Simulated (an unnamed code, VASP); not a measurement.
## I in VASP and in the unnamed code

Contents of INCAR:

```
SYSTEM = I
ALGO     = Normal         ! electronic algorithm
EDIFF    = 1E-6           ! SCF threshold, eV
EDIFFG   = -0.01          ! ionic threshold
ENCUT    = 600            ! plane-wave cutoff, eV
GGA      = RP             ! functional
IBRION   = 2              ! ionic algorithm
ISIF     = 3              ! what is computed and relaxed
ISMEAR   = -1             ! smearing method
LASPH    = .TRUE.         ! aspherical terms in the spheres
LCHARG   = .FALSE.        ! write CHGCAR
LREAL    = .FALSE.        ! projectors in reciprocal space
LWAVE    = .FALSE.        ! write WAVECAR
NELM     = 100            ! most SCF steps
NSW      = 80             ! ionic steps
PREC     = Accurate       ! precision mode
SIGMA    = 0.05           ! smearing width, eV
```

KPOINTS

```
k-points
0
G
  5 5 2
  0 0 0
```

The input POSCAR:

```
I
1.0
    3.5794500000     -2.3457500000      0.0000000000
    3.5794500000      2.3457500000      0.0000000000
    0.0000000000      0.0000000000      9.8014000000
I
4
Direct
    0.8460000000      0.1540000000      0.1174200000
    0.6540000000      0.3460000000      0.6174200000
    0.1540000000      0.8460000000      0.8825800000
    0.3460000000      0.6540000000      0.3825800000
```

Input for the unnamed code:

```yaml
crystal:
  lattice:
    - [3.57945, -2.34575, 0.0]
    - [3.57945, 2.34575, 0.0]
    - [0.0, 0.0, 9.8014]
  atoms:
    - { symbol: I, position: [0.846, 0.154, 0.11742] }
    - { symbol: I, position: [0.654, 0.346, 0.61742] }
    - { symbol: I, position: [0.154, 0.846, 0.88258] }
    - { symbol: I, position: [0.346, 0.654, 0.38258] }
hamiltonian:
  xc: rpbe
  pseudopotentials:
    kind: paw
    paw:
      I: "pseudopotentials/I.paw"
basis:
  ecutwfc: 420
  fft_grid_basis: typed
kpoints:
  mp_grid: { grid: [5, 5, 2], shift: [0, 0, 0] }
magnetization:
  spin_polarized: false
scf:
  occupations: { method: fermi_dirac, width: 0.05 }
relax:
  max_steps: 60
  f_tol: 0.01
  cell: {}
```

Alike in both runs: task relaxation of cell and atoms; functional RPBE; k mesh 5 × 5 × 2; occupations fermi-dirac, width 0.05 eV; no spin polarisation.

|  | VASP | unnamed code |
| --- | --- | --- |
| version | VASP 6.6.1 | unnamed code |
| potentials or method | VASP PAW PBE potentials, release 64 (I), cutoff 600 eV | plane waves (420 eV) with PAW, scalar-relativistic |
| valence electrons in the cell | 28 | 68 |

```csv
,VASP,unnamed code,unnamed code less VASP
relaxed volume (Å³/atom),68.14,66.73,-1.406
relaxed cell length with the largest relative difference (Å),5.985,5.875,-0.1094
```

VASP's potentials were made for PBE, not for RPBE. VASP's potentials hold 28 valence electrons a cell and the unnamed code's 68, so a difference there can come from the potentials and not from the codes.

Spin-orbit coupling is off throughout. Noted on VASP's run: the volume moved by over 15 %.
